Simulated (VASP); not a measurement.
Write the native input for VASP 6.6.1 that does the following.

* Task: relaxation of cell and atoms
* Functional: PBE
* Dispersion: D3(BJ)
* Potentials or basis: VASP PAW PBE potentials, release 64 (In_d, Se)
* Cutoff: 500 eV
* k mesh: 8 × 8 × 8
* Occupations: fermi-dirac, width 0.05 eV
* Spin: no spin polarisation
* Dipole correction: no
* Second try: timeout
* Further INCAR settings: ALGO = Normal; EDIFF = 1e-07; IBRION = 2; EDIFFG = -0.01; NSW = 60; ISIF = 3

The structure of InSe lies in POSCAR:

```
InSe
1.0
    2.0000000000      1.1547005384      8.4400000000
   -2.0000000000      1.1547005384      8.4400000000
    0.0000000000     -2.3094010768      8.4400000000
In Se
2 2
Direct
    0.8886000000      0.8886000000      0.8886000000
    0.0000000000      0.0000000000      0.0000000000
    0.1719000000      0.1719000000      0.1719000000
    0.3835000000      0.3835000000      0.3835000000
```

One way to write it, as run:

INCAR

```
  PREC = Accurate
  ENCUT = 500
  EDIFF = 1E-7
  ISMEAR = -1
  SIGMA = 0.05
  LREAL = F
  LASPH = T
  NELM = 120
  ALGO = Normal
  ISIF = 3
  LWAVE = F
  LCHARG = F
  GGA = PE
  IVDW = 12
  IBRION = 2
  NSW = 60
  EDIFFG = -0.01
  GGA_COMPAT = F
  NELMIN = 4
  KPAR = 8
```

KPOINTS

```
regular mesh
0
Gamma
  8 8 8
```

Potentials or basis: VASP PAW PBE potentials, release 64 (In_d, Se).

Run with:

```sh
$ cat potpaw_PBE.64/In_d/POTCAR potpaw_PBE.64/Se/POTCAR > POTCAR
$ mpirun -np 8 vasp_std > vasp.out
```

Results of the run:

| Quantity | Value |
| --- | --- |
| Relaxed volume | 29.30 Å³/atom |
| Relaxed cell | a = 8.620 Å, b = 8.620 Å, c = 8.620 Å, α = 27.10°, β = 27.10°, γ = 27.10° |
| Space group after relaxing (to 0.1 Å) | R3m (No. 160) |
| Energy gained by relaxing | 4.7 meV/atom |
| Ionic steps | 13 |
| Pressure after relaxing | 0.0 GPa |
| Largest force after relaxing | 0.005 eV/Å |
| Band gap on the k mesh | 0.28 eV |
| Dispersion energy per atom | -0.300 eV |

Caveat: spin-orbit coupling is left out, which moves the levels of the heavy elements.

Run time: 29 min on 8 MPI ranks on Intel(R) Xeon(R) Platinum 8259CL CPU @ 2.50GHz (Skylake/Cascade Lake), on a shared host, peak memory 0.74 GiB a rank.
